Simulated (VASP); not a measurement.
# GaN in VASP: single point with HSE06

Aim: the single point of GaN with HSE06.

Everything below comes from runs of VASP 6.6.1. Logs are shortened: lines on timing, memory, paths and dates and some standing lists are left out, and cuts for length are marked.

## (1) The cell of the first run

The cell holds a slab with vacuum, 2 atoms: a = 3.175 Å, b = 3.175 Å, c = 21.320 Å, α = 90.00°, β = 90.00°, γ = 120.00°.

## (2) Single point, HSE06

File POSCAR:

```
GaN
1.0
    3.1753882947      0.0000000000      0.0000000000
   -1.5876941474      2.7499669301      0.0000000000
    0.0000000000      0.0000000000     21.3200000000
Ga N
1 1
Direct
    0.3333333333      0.6666666667      0.6461329690
    0.0000000000      0.0000000000      0.6468401061
```

File INCAR.step1:

```
SYSTEM = GaN
  ALGO = Normal
  DIPOL = 0.5 0.5 0.646
  EDIFF = 1E-5
  ENCUT = 520
  GGA = PE
  GGA_COMPAT = .FALSE.
  IDIPOL = 3
  ISIF = 2
  ISMEAR = 0
  LASPH = .TRUE.
  LDIPOL = .TRUE.
  LREAL = .FALSE.
  LWAVE = .TRUE.
  NBANDS = 16
  NELM = 120
  NELMDL = -8
  PREC = Accurate
  SIGMA = 0.04
```

File INCAR.step2:

```
SYSTEM = GaN
  ALGO = Normal
  DIPOL = 0.5 0.5 0.646
  EDIFF = 1E-6
  ENCUT = 520
  GGA = PE
  GGA_COMPAT = .FALSE.
  HFSCREEN = 0.2079
  IDIPOL = 3
  ISIF = 2
  ISMEAR = 0
  ISTART = 1
  LASPH = .TRUE.
  LCHARG = .TRUE.
  LDIPOL = .TRUE.
  LELF = .TRUE.
  LHFCALC = .TRUE.
  LREAL = .FALSE.
  LVACPOTAV = .TRUE.
  LVHAR = .TRUE.
  LWAVE = .FALSE.
  NBANDS = 16
  NELM = 120
  PREC = Accurate
  PRECFOCK = Normal
  SIGMA = 0.04
```

File KPOINTS:

```
k-points
0
G
  6 6 1
  0 0 0
```

Potentials or basis: VASP PAW PBE potentials, release 64 (Ga_d, N).

Run with:

```
cat potpaw_PBE.64/Ga_d/POTCAR potpaw_PBE.64/N/POTCAR > POTCAR
cp INCAR.step1 INCAR
mpirun -np 1 vasp_std > vasp.out
cp INCAR.step2 INCAR
mpirun -np 1 vasp_std > vasp.out
```

OUTCAR:

```text
SYSTEM = GaN
   EDIFF = 1E-6
   ENCUT = 520
   GGA = PE
   HFSCREEN = 0.2079
   ISIF = 2
   ISMEAR = 0
   ISTART = 1
   LASPH = .TRUE.
   LHFCALC = .TRUE.
   LREAL = .FALSE.
   NELM = 120
   PREC = Accurate
   PRECFOCK = Normal

 ion  position               nearest neighbor table
   1  0.333  0.667  0.646-   2 1.83   2 1.83   2 1.83
   2  0.000  0.000  0.647-   1 1.83   1 1.83   1 1.83

  LATTYP: Found a hexagonal cell.
 ALAT       =     3.1753882947
 C/A-ratio  =     6.7141395072

  Lattice vectors:

 A1 = (   3.1753882947,   0.0000000000,   0.0000000000)
 A2 = (  -1.5876941474,   2.7499669301,   0.0000000000)
 A3 = (   0.0000000000,   0.0000000000,  21.3200000000)

Analysis of symmetry for initial positions (statically):
=====================================================================
 Subroutine PRICEL returns:
 Original cell was already a primitive cell.

 Routine SETGRP: Setting up the symmetry group for a
 hexagonal supercell.

 Subroutine GETGRP returns: Found  6 space group operations
 (whereof  6 operations were pure point group operations)
 out of a pool of 24 trial point group operations.

The static configuration has the point symmetry C_3v.

Analysis of symmetry for dynamics (positions and initial velocities):
=====================================================================
 Subroutine PRICEL returns:
 Original cell was already a primitive cell.

 Routine SETGRP: Setting up the symmetry group for a
 hexagonal supercell.

 Subroutine GETGRP returns: Found  6 space group operations
 (whereof  6 operations were pure point group operations)
 out of a pool of 24 trial point group operations.

The dynamic configuration has the point symmetry C_3v.

 Subroutine INISYM returns: Found  6 space group operations
 (whereof  6 operations are pure point group operations),
 and found     1 'primitive' translations

----------------------------------------------------------------------------------------

                                     Primitive cell

  volume of cell :     186.1708

  direct lattice vectors                    reciprocal lattice vectors
     3.175388295  0.000000000  0.000000000     0.314922116  0.181820368  0.000000000
    -1.587694147  2.749966930  0.000000000     0.000000000  0.363640737  0.000000000
     0.000000000  0.000000000 21.320000000     0.000000000  0.000000000  0.046904315

  length of vectors
     3.175388295  3.175388295 21.320000000     0.363640737  0.363640737  0.046904315

  position of ions in fractional coordinates (direct lattice)
     0.333333333  0.666666667  0.646132969
     0.000000000  0.000000000  0.646840106

  ion indices of the primitive-cell ions
   primitive index   ion index
                 1           1
                 2           2

----------------------------------------------------------------------------------------

 KPOINTS: k-points

Automatic generation of k-mesh.
 Grid dimensions read from file:
 generate k-points for:    6    6    1

 Generating k-lattice:

  Cartesian coordinates                     Fractional coordinates (reciprocal lattice)
     0.052487019  0.030303395  0.000000000     0.166666667  0.000000000  0.000000000
     0.000000000  0.060606789  0.000000000     0.000000000  0.166666667  0.000000000
     0.000000000  0.000000000  0.046904315     0.000000000  0.000000000  1.000000000

  Length of vectors
     0.060606789  0.060606789  0.046904315

  Shift w.r.t. Gamma in fractional coordinates (k-lattice)
     0.000000000  0.000000000  0.000000000

 Subroutine IBZKPT returns following result:
 ===========================================

 Found      7 irreducible k-points:

 Following reciprocal coordinates:
            Coordinates               Weight
  0.000000  0.000000  0.000000      1.000000
  0.166667 -0.000000  0.000000      6.000000
  0.333333 -0.000000  0.000000      6.000000
  0.500000  0.000000  0.000000      3.000000
  0.166667  0.166667  0.000000      6.000000
  0.333333  0.166667  0.000000     12.000000
  0.333333  0.333333  0.000000      2.000000
   k-points           NKPTS =      7   k-points in BZ     NKDIM =     36   number of bands    NBANDS=     16
   number of dos      NEDOS =    301   number of ions     NIONS =      2
   total plane-waves  NPLWV =  92160
   dimension x,y,z NGX =    24 NGY =   24 NGZ =  160
   dimension x,y,z NGXF=    48 NGYF=   48 NGZF=  320
   ions per type =               1   1
   NGX,Y,Z   is equivalent  to a cutoff of  12.57, 12.57, 12.48 a.u.
   NGXF,Y,Z  is equivalent  to a cutoff of  25.13, 25.13, 24.95 a.u.
 SYSTEM =  GaN
   PREC   = accura    normal or accurate (medium, high low for compatibility)
   ISTART =      1    job   : 0-new  1-cont  2-samecut
   ICHARG =      0    charge: 1-file 2-atom 10-const
   ISPIN  =      1    spin polarized calculation?
   LNONCOLLINEAR =      F non collinear calculations
   LSORBIT =      F    spin-orbit coupling
   LASPH  =      T    aspherical Exc in radial PAW
   ENCUT  =  520.0 eV  38.22 Ry    6.18 a.u.   5.90  5.90 39.64*2*pi/ulx,y,z
   NELM   =    120;   NELMIN=  2; NELMDL=  0     # of ELM steps
   EDIFF  = 0.1E-05   stopping-criterion for ELM
   LREAL  =      F    real-space projection
   EDIFFG = 0.1E-04   stopping-criterion for IOM
   NSW    =      0    number of steps for IOM
   IBRION =     -1    ionic relax: 0-MD 1-quasi-New 2-CG
   NFREE  =      0    steps in history (QN), initial steepest desc. (CG)
   ISIF   =      2    stress and relaxation
   ISYM   =      3    0-nonsym 1-usesym 2-fastsym
   POTIM  = 0.5000    time-step for ionic-motion
   TEBEG  =    0.0;   TEEND  =   0.0 temperature during run
   PSTRESS=    0.0 pullay stress
   NELECT =      18.0000    total number of electrons
   NUPDOWN=      -1.0000    fix difference up-down
   EMIN   =  10.00;   EMAX   =-10.00  energy-range for DOS
   EFERMI =   0.00;   METHOD = LEGACY
   ISMEAR =     0;   SIGMA  =   0.04  broadening in eV -4-tet -1-fermi 0-gaus
   EFERMI_NEDOS =   21; number of points for ismear=-14 and -15
   IALGO  =     38    algorithm
   IMIX   =      1    mixing-type and parameters
     AMIX     =   0.40;   BMIX     =  1.00
     AMIX_MAG =   1.60;   BMIX_MAG =  1.00
  volume/ion in A,a.u.               =      93.09       628.17
  Fermi-wavevector in a.u.,A,eV,Ry     =   0.751384  1.419909  7.681545  0.564578
  Thomas-Fermi vector in A             =   1.848353
   LORBIT       =      0    0 simple, 1 ext, 2 COOP (PROOUT), +10 PAW based schemes
   GGA     = PE    functional components
   LHFCALC =     T    Hartree Fock is set to
   PRECFOCK=normal    Normal, Fast or Accurate (Low or Medium for compatibility)
   ENCUT4O =  -1.0   cutoff for four orbital integrals eV
   NKREDX  =     1    reduce k-point grid by
   NKREDY  =     1    reduce k-point grid by
   NKREDZ  =     1    reduce k-point grid by
   AEXX    =    0.2500 exact exchange contribution
   HFSCREEN=    0.2079 screening length (either q_TF or 0.3 A-1)
   HFSCREENC=   0.2079 screening length for correlation (either q_TF or 0.3 A-1)
   ENCUTFOCK=  -1.0 apply spherical cutoff to Coloumb kernel
   IVDW    =     0    specifies the selected vdW correction
   LEPSILON=     F    determine dielectric tensor
   LRPA    =     F    only Hartree local field effects (RPA)
 non-spin polarized calculation
 Gauss-broadening in eV      SIGMA  =   0.04
  energy-cutoff  :      520.00
  volume of cell :      186.17
 maximum number of plane-waves:      5036
 NGX is ok and might be reduce to    24
  NGX = 18; NGY = 18; NGZ =120

 number of electron      18.0000002 magnetization

 dipolmoment           0.000000      0.000000      0.005086 electrons x Angstroem

 Free energy of the ion-electron system (eV)
  ---------------------------------------------------
  ext. energy  EPLUGINS =         0.00000000
  ---------------------------------------------------
  free energy    TOTEN  =       -13.96086818 eV

  energy without entropy =      -13.96086818  energy(sigma->0) =      -13.96086818

 E-fermi :  -4.5249     XC(G=0):  -1.8803

 val. band max:       -4.7743489006   @ k =   0.3333   0.3333   0.0000
 cond. band min:      -1.1761578369   @ k =   0.0000   0.0000   0.0000
 fundamental gap:      3.5981910637
 Fermi energy:        -4.5249214130

 k-point     1 :       0.0000    0.0000    0.0000
  band No.  band energies     occupation
      1     -21.8095      2.00000
      2     -20.1246      2.00000
      3     -20.1246      2.00000
      4     -19.8922      2.00000
      5     -19.8921      2.00000
      6     -18.9234      2.00000
      7      -7.6211      2.00000
      8      -4.9663      2.00000
      9      -4.9663      2.00000
     10      -1.1762      0.00000
     11       0.8598      0.00000
     12       0.9901      0.00000
     13       1.6099      0.00000
     14       1.8603      0.00000
     15       2.9950      0.00000
     16       3.5196      0.00000

 k-point     2 :       0.1667   -0.0000    0.0000
  band No.  band energies     occupation
      1     -21.6278      2.00000
      2     -20.1285      2.00000
      3     -20.0489      2.00000
      4     -19.9247      2.00000
      5     -19.8968      2.00000
      6     -18.7239      2.00000
      7      -7.1436      2.00000
      8      -6.9100      2.00000
      9      -5.5292      2.00000
     10      -0.0460      0.00000
     11       1.3105      0.00000
     12       1.5575      0.00000
     13       2.3096      0.00000
     14       2.3249      0.00000
     15       3.6560      0.00000
     16       3.8142      0.00000

 k-point     3 :       0.3333   -0.0000    0.0000
  band No.  band energies     occupation
      1     -21.3482      2.00000
      2     -20.0793      2.00000
      3     -19.9873      2.00000
      4     -19.9073      2.00000
      5     -19.8897      2.00000
      6     -18.0747      2.00000
      7      -9.8201      2.00000
      8      -6.5079      2.00000
      9      -5.9562      2.00000
     10       1.4867      0.00000
     11       1.8251      0.00000
     12       3.1704      0.00000
     13       3.5779      0.00000
     14       3.6810      0.00000
     15       4.6502      0.00000
     16       4.8459      0.00000

 k-point     4 :       0.5000    0.0000    0.0000
  band No.  band energies     occupation
      1     -21.2613      2.00000
      2     -20.0311      2.00000
      3     -20.0169      2.00000
      4     -19.9111      2.00000
      5     -19.8078      2.00000
      6     -17.5062      2.00000
      7     -11.2716      2.00000
      8      -6.9461      2.00000
      9      -5.1485      2.00000
     10       1.3036      0.00000
     11       2.1531      0.00000
     12       4.8362      0.00000
     13       5.5361      0.00000
     14       5.7297      0.00000
     15       6.0017      0.00000
     16       6.1533      0.00000

 k-point     5 :       0.1667    0.1667    0.0000
  band No.  band energies     occupation
      1     -21.3984      2.00000
      2     -20.1231      2.00000
      3     -19.9669      2.00000
      4     -19.9247      2.00000
      5     -19.9081      2.00000
      6     -18.2747      2.00000
      7      -8.8349      2.00000
      8      -6.7632      2.00000
      9      -6.2989      2.00000
     10       1.2957      0.00000
     11       1.8626      0.00000
     12       2.6724      0.00000
     13       3.1575      0.00000
     14       3.5474      0.00000
     15       4.3477      0.00000
     16       4.8616      0.00000

 k-point     6 :       0.3333    0.1667    0.0000
  band No.  band energies     occupation
      1     -21.2337      2.00000
      2     -20.0780      2.00000
      3     -20.0041      2.00000
      4     -19.9246      2.00000
      5     -19.8241      2.00000
      6     -17.4989      2.00000
      7     -10.6969      2.00000
      8      -7.9561      2.00000
      9      -5.1965      2.00000
     10       1.6331      0.00000
     11       3.0780      0.00000
     12       4.7095      0.00000
     13       4.9894      0.00000
     14       5.0324      0.00000
     15       5.8462      0.00000
     16       6.0150      0.00000

 k-point     7 :       0.3333    0.3333    0.0000
  band No.  band energies     occupation
      1     -21.1688      2.00000
      2     -20.0888      2.00000
      3     -20.0000      2.00000
      4     -19.9458      2.00000
      5     -19.8162      2.00000
      6     -17.1117      2.00000
      7     -10.6206      2.00000
      8      -9.3715      2.00000
      9      -4.7743      2.00000
     10       1.7170      0.00000
     11       4.5425      0.00000
     12       5.2722      0.00000
     13       6.0800      0.00000
     14       6.6725      0.00000
     15       7.3976      0.00000
     16       7.5631      0.00000

------------------------ aborting loop because EDIFF is reached ----------------------------------------

  FORCE on cell =-STRESS in cart. coord.  units (eV):
  Direction    XX          YY          ZZ          XY          YZ          ZX
  --------------------------------------------------------------------------------------
  -------------------------------------------------------------------------------------
  Total        0.1374411      0.1374411     -0.0122774     -0.0000000      0.0000000     -0.0000000
  in kB        1.1828122      1.1828122     -0.1056587     -0.0000000      0.0000000     -0.0000000
  external PRESSURE =       0.7533219 kB  Pullay stress =       0.0000000 kB

 VOLUME and BASIS-vectors are now :
 -----------------------------------------------------------------------------
  energy-cutoff  :      520.00
  volume of cell :      186.17
      direct lattice vectors                 reciprocal lattice vectors
     3.175388295  0.000000000  0.000000000     0.314922116  0.181820368  0.000000000
    -1.587694147  2.749966930  0.000000000     0.000000000  0.363640737  0.000000000
     0.000000000  0.000000000 21.320000000     0.000000000  0.000000000  0.046904315

 POSITION                                       TOTAL-FORCE (eV/Angst)
 -----------------------------------------------------------------------------------
     -0.00000      1.83331     13.77555         0.000000     -0.000000      0.072181
      0.00000      0.00000     13.79063        -0.000000      0.000000     -0.072181
 -----------------------------------------------------------------------------------
    total drift:                               -0.000006      0.000004     -0.000371

  FREE ENERGIE OF THE ION-ELECTRON SYSTEM (eV)
  ---------------------------------------------------
  free  energy   TOTEN  =       -13.9608681822 eV

  energy  without entropy=      -13.9608681822  energy(sigma->0) =      -13.96086818

 vacuum level on the upper side and lower side of the slab         1.280         1.173
```

Run time: 39 min. Hardware: 1 thread of Oxide Virtual Turin-like, shared host; peak memory 0.39 GiB.

Results:

* Free energy: -13.9609 eV
* Largest force: 0.072 eV/Å
* Band gap on the k mesh: 3.60 eV (least direct gap 3.79 eV)

Forces in eV/Å, atoms in the order of the input:
```
Ga   0.000  0.000  0.072
N    0.000  0.000 -0.072
```

Levels at points of the mesh, in eV from the valence-band top:
| k point | band 5 | band 6 | band 7 | band 8 | band 9 | band 10 | band 11 | band 12 | band 13 | band 14 |
| --- | --- | --- | --- | --- | --- | --- | --- | --- | --- | --- |
| (0.00, 0.00, 0.00) | -15.12 | -14.15 | -2.85 | -0.19 | -0.19 | 3.60 | 5.63 | 5.76 | 6.38 | 6.63 |
| (0.50, 0.00, 0.00) | -15.03 | -12.73 | -6.50 | -2.17 | -0.37 | 6.08 | 6.93 | 9.61 | 10.31 | 10.50 |

Caveat: the PAW data sets were made with another functional, which shifts forces and pressure a little.
